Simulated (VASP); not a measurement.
# TiGa36N36Cl4 in VASP: single point with LDA

Aim: the single point of TiGa36N36Cl4 with LDA.

Program: VASP 6.6.1. These are calculated values, not measurements. Logs are shortened: lines on timing, memory, paths and dates and some standing lists are left out, and cuts for length are marked.

### Step 1. The cell of the first run

The cell holds a slab with vacuum, 77 atoms: a = 9.567 Å, b = 10.370 Å, c = 21.944 Å, α = 90.00°, β = 90.00°, γ = 90.00°.

### Step 2. Single point, LDA

Contents of INCAR:

```
SYSTEM = TiGa36N36Cl4
PREC = Accurate
ENCUT = 520
EDIFF = 1E-6
ISMEAR = 0
SIGMA = 0.03
LREAL = Auto
LASPH = .TRUE.
NELM = 120
ALGO = Normal
ISIF = 2
LWAVE = .FALSE.
LCHARG = .FALSE.
GGA = CA
NBANDS = 388
GGA_COMPAT = .FALSE.
NELMDL = -8
NCORE = 4
```

Contents of KPOINTS:

```
Automatic mesh
0
G
  1 1 1
  0 0 0
```

Contents of POSCAR:

```
TiGa36N36Cl4
1.0
    9.5670000000      0.0000000000      0.0000000000
    0.0000000000     10.3700000000      0.0000000000
    0.0000000000      0.0000000000     21.9440950296
Ga N Cl Ti
36 36 4 1
Direct
    0.1666666700      0.0000000000      0.1139258600
    0.0000000000      0.2500000000      0.1558772400
    0.0001813600      0.0064288500      0.2415504800
    0.1678850300      0.2572944800      0.2821260200
    0.1627136600      0.0058880200      0.3689114000
    0.0012717200      0.2698436000      0.3975011300
    0.1666666700      0.5000000000      0.1139258600
    0.0000000000      0.7500000000      0.1558772400
   -0.0001213700      0.5064079800      0.2412736900
    0.1678809400      0.7559699200      0.2818207900
    0.1669677900      0.5034782400      0.3699355600
   -0.0000495200      0.7690769100      0.3973588500
    0.5000000000      0.0000000000      0.1139258600
    0.3333333300      0.2500000000      0.1558772400
    0.3333441300      0.0074743500      0.2406816900
    0.4988144500      0.2573737600      0.2820813700
    0.5039503000      0.0060253500      0.3688651400
    0.3334295400      0.2692251200      0.4054076600
    0.5000000000      0.5000000000      0.1139258600
    0.3333333300      0.7500000000      0.1558772400
    0.3333146800      0.5061129500      0.2412486600
    0.4987538400      0.7559258300      0.2818671900
    0.4997212200      0.5034678700      0.3699520500
    0.3332143700      0.7510819500      0.4067064500
    0.8333333300      0.0000000000      0.1139258600
    0.6666666700      0.2500000000      0.1558772400
    0.6664801300      0.0064343200      0.2415515100
    0.8333393400      0.2568376600      0.2813157400
    0.8333128100      0.0042614900      0.3708486700
    0.6654269400      0.2697951400      0.3974888400
    0.8333333300      0.5000000000      0.1139258600
    0.6666666700      0.7500000000      0.1558772400
    0.6667924100      0.5064235000      0.2412660500
    0.8333180400      0.7566941000      0.2812777600
    0.8333053700      0.5027163300      0.3707353500
    0.6666771800      0.7692636800      0.3974209900
    0.1666666700      0.1885000000      0.1139258600
    0.0000000000      0.4385000000      0.1558772400
    0.0007111300      0.1931972900      0.2429224200
    0.1664446300      0.4447630100      0.2814655600
    0.1690248400      0.1918162000      0.3684695100
    0.0005797200      0.4444271100      0.4073183100
    0.1666666700      0.6885000000      0.1139258600
    0.0000000000      0.9385000000      0.1558772400
    0.0003995300      0.6938867100      0.2428193300
    0.1690611600      0.9442981800      0.2829579500
    0.1673198500      0.6935530800      0.3678675900
    0.0005598800      0.9437440100      0.4071994700
    0.5000000000      0.1885000000      0.1139258600
    0.3333333300      0.4385000000      0.1558772400
    0.3333345500      0.1936797300      0.2424332100
    0.5002151500      0.4448307700      0.2814620700
    0.4977366200      0.1919007000      0.3683294500
    0.3333381200      0.4471454700      0.4062030300
    0.5000000000      0.6885000000      0.1139258600
    0.3333333300      0.9385000000      0.1558772400
    0.3333380500      0.6933198900      0.2423825800
    0.4976152100      0.9442601600      0.2829490100
    0.4992793800      0.6935946000      0.3679975800
    0.3333235200      0.9440954800      0.4157881500
    0.8333333300      0.1885000000      0.1139258600
    0.6666666700      0.4385000000      0.1558772400
    0.6659938700      0.1932026100      0.2429000100
    0.8333270900      0.4444626500      0.2817551600
    0.8333605300      0.1915656000      0.3689472600
    0.6660877500      0.4443756000      0.4073256400
    0.8333333300      0.6885000000      0.1139258600
    0.6666666700      0.9385000000      0.1558772400
    0.6662186300      0.6938946400      0.2428374500
    0.8333289300      0.9444344500      0.2821004000
    0.8332540000      0.6909052100      0.3687580900
    0.6660127000      0.9439442100      0.4072526400
    0.3311690300      0.7138226800      0.5085247900
    0.5344289100      0.9530130100      0.5521666500
    0.3358008700      0.1921166400      0.5060074500
    0.1313727500      0.9566930800      0.5516113600
    0.3332612900      0.9586018200      0.5020420700
```

Potentials or basis: VASP PAW LDA potentials, release 64 (Ga_d, N, Cl, Ti_sv).

Started as:

```sh
cat potpaw_LDA.64/Ga_d/POTCAR potpaw_LDA.64/N/POTCAR potpaw_LDA.64/Cl/POTCAR potpaw_LDA.64/Ti_sv/POTCAR > POTCAR
mpirun -np 4 vasp_gam > vasp.out
```

OUTCAR:

```text
SYSTEM = TiGa36N36Cl4
   PREC = Accurate
   ENCUT = 520
   EDIFF = 1E-6
   ISMEAR = 0
   LREAL = Auto
   LASPH = .TRUE.
   NELM = 120
   ISIF = 2
   GGA = CA
   NELMDL = -8

 ion  position               nearest neighbor table
   1  0.167  0.000  0.114-  56 1.95  44 1.95  37 1.95
   2  0.000  0.250  0.156-  37 1.95  61 1.95  38 1.95  39 2.00
   3  0.000  0.006  0.242-  39 1.94  70 1.94  46 1.96  44 2.01
   4  0.168  0.257  0.282-  51 1.92  39 1.93  40 1.94  41 2.01
   5  0.163  0.006  0.369-  48 1.88  41 1.93  46 1.99  60 2.03
   6  0.001  0.270  0.398-  42 1.82  65 1.91  41 1.91
   7  0.167  0.500  0.114-  50 1.95  38 1.95  43 1.95
   8  0.000  0.750  0.156-  43 1.95  67 1.95  44 1.95  45 1.99
   9  1.000  0.506  0.241-  40 1.93  64 1.93  45 1.94  38 2.00
  10  0.168  0.756  0.282-  57 1.92  45 1.93  46 1.95  47 2.00
  11  0.167  0.503  0.370-  54 1.87  42 1.89  47 1.97  40 2.03
  12  1.000  0.769  0.397-  48 1.82  71 1.90  47 1.90
  13  0.500  0.000  0.114-  56 1.95  68 1.95  49 1.95
  14  0.333  0.250  0.156-  37 1.95  49 1.95  50 1.95  51 1.99
  15  0.333  0.007  0.241-  51 1.93  58 1.94  46 1.94  56 1.99
  16  0.499  0.257  0.282-  51 1.92  63 1.93  52 1.94  53 2.01
  17  0.504  0.006  0.369-  72 1.88  53 1.93  58 1.99  60 2.03
[... 40 lines left out ...]
  58  0.498  0.944  0.283-  15 1.94  22 1.95  27 1.96  17 1.99
  59  0.499  0.694  0.368-  36 1.90  24 1.90  23 1.97  22 2.00
  60  0.333  0.944  0.416-  77 1.90  24 2.01   5 2.03  17 2.03
  61  0.833  0.188  0.114-  26 1.95   2 1.95  25 1.95
  62  0.667  0.438  0.156-  31 1.95  19 1.95  26 1.95  33 2.00
  63  0.666  0.193  0.243-  28 1.93  16 1.93  27 1.94  26 2.00
  64  0.833  0.444  0.282-  33 1.93   9 1.93  28 1.95  35 2.04
  65  0.833  0.192  0.369-  30 1.91   6 1.91  29 1.94  28 2.04
  66  0.666  0.444  0.407-  30 1.82  35 1.89  23 1.89
  67  0.833  0.688  0.114-  32 1.95   8 1.95  31 1.95
  68  0.667  0.938  0.156-  25 1.95  13 1.95  32 1.95  27 2.01
  69  0.666  0.694  0.243-  34 1.92  22 1.93  33 1.94  32 1.99
  70  0.833  0.944  0.282-  27 1.94   3 1.94  34 1.95  29 2.04
  71  0.833  0.691  0.369-  12 1.90  36 1.90  35 1.95  34 2.04
  72  0.666  0.944  0.407-  36 1.82  17 1.88  29 1.90
  73  0.331  0.714  0.509-  24 2.27  77 2.54
  74  0.534  0.953  0.552-  77 2.22
  75  0.336  0.192  0.506-  18 2.35  77 2.42
  76  0.131  0.957  0.552-  77 2.22
  77  0.333  0.959  0.502-  60 1.90  76 2.22  74 2.22  75 2.42  73 2.54

  LATTYP: Found a simple orthorhombic cell.
 ALAT       =     9.5670000000
 B/A-ratio  =     1.0839343577
 C/A-ratio  =     2.2937279220

  Lattice vectors:

 A1 = (   9.5670000000,   0.0000000000,   0.0000000000)
 A2 = (   0.0000000000,  10.3700000000,   0.0000000000)
 A3 = (   0.0000000000,   0.0000000000,  21.9440950296)

Analysis of symmetry for initial positions (statically):
=====================================================================
 Subroutine PRICEL returns:
 Original cell was already a primitive cell.

 Routine SETGRP: Setting up the symmetry group for a
 simple orthorhombic supercell.

 Subroutine GETGRP returns: Found  1 space group operations
 (whereof  1 operations were pure point group operations)
 out of a pool of  8 trial point group operations.

The static configuration has the point symmetry C_1 .

Analysis of symmetry for dynamics (positions and initial velocities):
=====================================================================
 Subroutine PRICEL returns:
 Original cell was already a primitive cell.

 Routine SETGRP: Setting up the symmetry group for a
 simple orthorhombic supercell.

 Subroutine GETGRP returns: Found  1 space group operations
 (whereof  1 operations were pure point group operations)
 out of a pool of  8 trial point group operations.

The dynamic configuration has the point symmetry C_1 .

 Subroutine INISYM returns: Found  1 space group operations
 (whereof  1 operations are pure point group operations),
[... 190 lines left out ...]
  Length of vectors
     0.104525975  0.096432015  0.045570346

  Shift w.r.t. Gamma in fractional coordinates (k-lattice)
     0.000000000  0.000000000  0.000000000

 Subroutine IBZKPT returns following result:
 ===========================================

 Found      1 irreducible k-points:

 Following reciprocal coordinates:
            Coordinates               Weight
  0.000000  0.000000  0.000000      1.000000
   k-points           NKPTS =      1   k-points in BZ     NKDIM =      1   number of bands    NBANDS=    388
   number of dos      NEDOS =    301   number of ions     NIONS =     77
   total plane-waves  NPLWV = 967680
   dimension x,y,z NGX =    72 NGY =   80 NGZ =  168
   dimension x,y,z NGXF=   144 NGYF=  160 NGZF=  336
   ions per type =              36  36   4   1
   NGX,Y,Z   is equivalent  to a cutoff of  12.51, 12.83, 12.73 a.u.
   NGXF,Y,Z  is equivalent  to a cutoff of  25.02, 25.65, 25.45 a.u.
 SYSTEM =  TiGa36N36Cl4
   PREC   = accura    normal or accurate (medium, high low for compatibility)
   ISTART =      0    job   : 0-new  1-cont  2-samecut
   ICHARG =      2    charge: 1-file 2-atom 10-const
   ISPIN  =      1    spin polarized calculation?
   LNONCOLLINEAR =      F non collinear calculations
   LSORBIT =      F    spin-orbit coupling
   LASPH  =      T    aspherical Exc in radial PAW
   ENCUT  =  520.0 eV  38.22 Ry    6.18 a.u.  17.79 19.28 40.80*2*pi/ulx,y,z
   NELM   =    120;   NELMIN=  2; NELMDL= -8     # of ELM steps
   EDIFF  = 0.1E-05   stopping-criterion for ELM
   LREAL  =      T    real-space projection
   EDIFFG = 0.1E-04   stopping-criterion for IOM
   NSW    =      0    number of steps for IOM
   IBRION =     -1    ionic relax: 0-MD 1-quasi-New 2-CG
   NFREE  =      0    steps in history (QN), initial steepest desc. (CG)
   ISIF   =      2    stress and relaxation
   ISYM   =      2    0-nonsym 1-usesym 2-fastsym
   POTIM  = 0.5000    time-step for ionic-motion
   TEBEG  =    0.0;   TEEND  =   0.0 temperature during run
   PSTRESS=    0.0 pullay stress
   NELECT =     688.0000    total number of electrons
   NUPDOWN=      -1.0000    fix difference up-down
   EMIN   =  10.00;   EMAX   =-10.00  energy-range for DOS
   EFERMI =   0.00;   METHOD = LEGACY
   ISMEAR =     0;   SIGMA  =   0.03  broadening in eV -4-tet -1-fermi 0-gaus
   EFERMI_NEDOS =   21; number of points for ismear=-14 and -15
   IALGO  =     38    algorithm
   IMIX   =      4    mixing-type and parameters
     AMIX     =   0.40;   BMIX     =  1.00
     AMIX_MAG =   1.60;   BMIX_MAG =  1.00
  volume/ion in A,a.u.               =      28.27       190.80
  Fermi-wavevector in a.u.,A,eV,Ry     =   1.115099  2.107232 16.918119  1.243447
  Thomas-Fermi vector in A             =   2.251701
   LORBIT       =      0    0 simple, 1 ext, 2 COOP (PROOUT), +10 PAW based schemes
   GGA     = CA    functional components
   LHFCALC =     F    Hartree Fock is set to
   AEXX    =    0.0000 exact exchange contribution
   IVDW    =     0    specifies the selected vdW correction
   LEPSILON=     F    determine dielectric tensor
   LRPA    =     F    only Hartree local field effects (RPA)
 non-spin polarized calculation
 Gauss-broadening in eV      SIGMA  =   0.03
  energy-cutoff  :      520.00
  volume of cell :     2177.07
 maximum number of plane-waves:     29305
 NGX is ok and might be reduce to    70
   NGX = 35   NGY = 39   NGZ = 81

 number of electron     687.9999973 magnetization

 Free energy of the ion-electron system (eV)
  ---------------------------------------------------
  ext. energy  EPLUGINS =         0.00000000
  ---------------------------------------------------
  free energy    TOTEN  =      -500.49843583 eV

  energy without entropy =     -500.49843583  energy(sigma->0) =     -500.49843583

 E-fermi :  -0.8348     XC(G=0):  -5.8280

 val. band max:       -1.0210816420   @ k =   0.0000   0.0000   0.0000
 cond. band min:      -0.2913515986   @ k =   0.0000   0.0000   0.0000
 fundamental gap:      0.7297300434
 Fermi energy:        -0.8348242383

 k-point     1 :       0.0000    0.0000    0.0000
  band No.  band energies     occupation
      1     -58.4240      2.00000
      2     -35.1313      2.00000
      3     -35.0619      2.00000
      4     -35.0025      2.00000
      5     -17.3020      2.00000
      6     -17.0246      2.00000
[... 348 lines left out ...]
    355       1.0934      0.00000
    356       1.4898      0.00000
 [bands above 356 left out]

------------------------ aborting loop because EDIFF is reached ----------------------------------------

  FORCE on cell =-STRESS in cart. coord.  units (eV):
  Direction    XX          YY          ZZ          XY          YZ          ZX
  --------------------------------------------------------------------------------------
  -------------------------------------------------------------------------------------
  Total      -20.5231008    -47.4917097    -44.3602698      0.0270462     -7.3798452      0.0117009
  in kB      -15.1036306    -34.9507244    -32.6461939      0.0199042     -5.4310728      0.0086111
  external PRESSURE =     -27.5668496 kB  Pullay stress =       0.0000000 kB

 VOLUME and BASIS-vectors are now :
 -----------------------------------------------------------------------------
  energy-cutoff  :      520.00
  volume of cell :     2177.07
      direct lattice vectors                 reciprocal lattice vectors
     9.567000000  0.000000000  0.000000000     0.104525975  0.000000000  0.000000000
     0.000000000 10.370000000  0.000000000     0.000000000  0.096432015  0.000000000
     0.000000000  0.000000000 21.944095030     0.000000000  0.000000000  0.045570346

 POSITION                                       TOTAL-FORCE (eV/Angst)
 -----------------------------------------------------------------------------------
      1.59450      0.00000      2.50000        -0.020002      2.060531      1.909680
      0.00000      2.59250      3.42058         0.028551     -0.937608     -1.225840
      0.00174      0.06667      5.30061        -0.007479      0.016401     -0.002175
      1.60616      2.66814      6.19100        -0.002790      0.007719     -0.010551
      1.55668      0.06106      8.09543        -0.043704      0.016479      0.078058
      0.01217      2.79828      8.72280         0.001036      0.159844     -0.287635
[... 69 lines left out ...]
      1.25684      9.92091     12.10461         0.485690     -0.005662     -0.299958
      3.18831      9.94070     11.01686        -0.000160     -0.008496      0.138666
 -----------------------------------------------------------------------------------
    total drift:                               -0.004557     -0.025120     -0.010860

  FREE ENERGIE OF THE ION-ELECTRON SYSTEM (eV)
  ---------------------------------------------------
  free  energy   TOTEN  =      -500.4984358310 eV

  energy  without entropy=     -500.4984358310  energy(sigma->0) =     -500.49843583
```

It took 11 min on 4 MPI ranks of AMD EPYC 7R43 (Zen 3), shared host; peak memory 0.45 GiB.

What came out:

| Quantity | Value |
| --- | --- |
| Free energy | -500.4984 eV |
| Largest force | 2.850 eV/Å |
| Band gap on the k mesh | 0.73 eV |

Forces in eV/Å, atoms in the order of the input:
```
Ga  -0.020  2.061  1.910
Ga   0.029 -0.938 -1.226
Ga  -0.007  0.016 -0.002
Ga  -0.003  0.008 -0.011
Ga  -0.044  0.016  0.078
Ga   0.001  0.160 -0.288
Ga   0.003  2.010  1.933
Ga   0.007 -0.975 -1.268
Ga   0.004  0.005  0.000
Ga  -0.003 -0.009 -0.002
Ga   0.014 -0.011  0.074
Ga   0.010  0.144 -0.282
Ga   0.020  2.060  1.910
Ga  -0.001 -0.892 -1.292
Ga  -0.001 -0.001  0.002
Ga   0.004  0.004 -0.011
Ga   0.036  0.010  0.079
Ga   0.003  0.036 -0.040
Ga  -0.003  2.011  1.933
Ga   0.001 -0.993 -1.304
Ga   0.001  0.009 -0.005
Ga   0.003 -0.005 -0.003
Ga  -0.013 -0.007  0.075
Ga  -0.003  0.041  0.054
Ga   0.000  2.060  1.969
Ga  -0.027 -0.938 -1.228
Ga   0.008  0.016 -0.005
Ga   0.000  0.010 -0.009
Ga   0.002 -0.004  0.051
Ga  -0.003  0.163 -0.287
Ga   0.000  1.995  1.896
Ga  -0.009 -0.974 -1.266
Ga  -0.004  0.006  0.001
Ga  -0.001  0.009 -0.009
Ga   0.000  0.006  0.067
Ga  -0.012  0.136 -0.286
N   -0.001 -0.791  0.864
N   -0.004 -0.311 -0.816
N   -0.010 -0.011  0.002
N    0.002 -0.032 -0.028
N   -0.046  0.062 -0.017
N   -0.007 -0.218 -0.509
N   -0.007 -0.726  0.877
N    0.052 -0.301 -0.675
N   -0.003 -0.011  0.001
N   -0.013 -0.014 -0.029
N   -0.019  0.040 -0.001
N   -0.001 -0.196 -0.461
N    0.001 -0.791  0.864
N    0.000 -0.314 -0.850
N    0.000 -0.011  0.002
N   -0.001 -0.032 -0.028
N    0.045  0.060 -0.016
N   -0.002 -0.169 -0.414
N    0.007 -0.727  0.876
N    0.000 -0.308 -0.744
N   -0.001 -0.006  0.008
N    0.013 -0.013 -0.026
N    0.020  0.038 -0.001
N    0.005 -0.073 -0.098
N    0.001 -0.790  0.864
N    0.004 -0.311 -0.817
N    0.009 -0.011  0.002
N    0.000 -0.031 -0.031
N    0.002  0.069 -0.026
N    0.007 -0.219 -0.508
N   -0.001 -0.708  0.892
N   -0.052 -0.302 -0.675
N    0.005 -0.011  0.000
N   -0.001 -0.034 -0.027
N   -0.001  0.078 -0.021
N    0.003 -0.199 -0.460
Cl   0.006  0.388 -0.383
Cl  -0.482  0.009 -0.305
Cl  -0.008 -0.300 -0.330
Cl   0.486 -0.006 -0.300
Ti   0.000 -0.008  0.139
```

Caveat: the k points lie up to 0.66 Å⁻¹ apart; there is no dipole correction, which matters where the two faces differ.
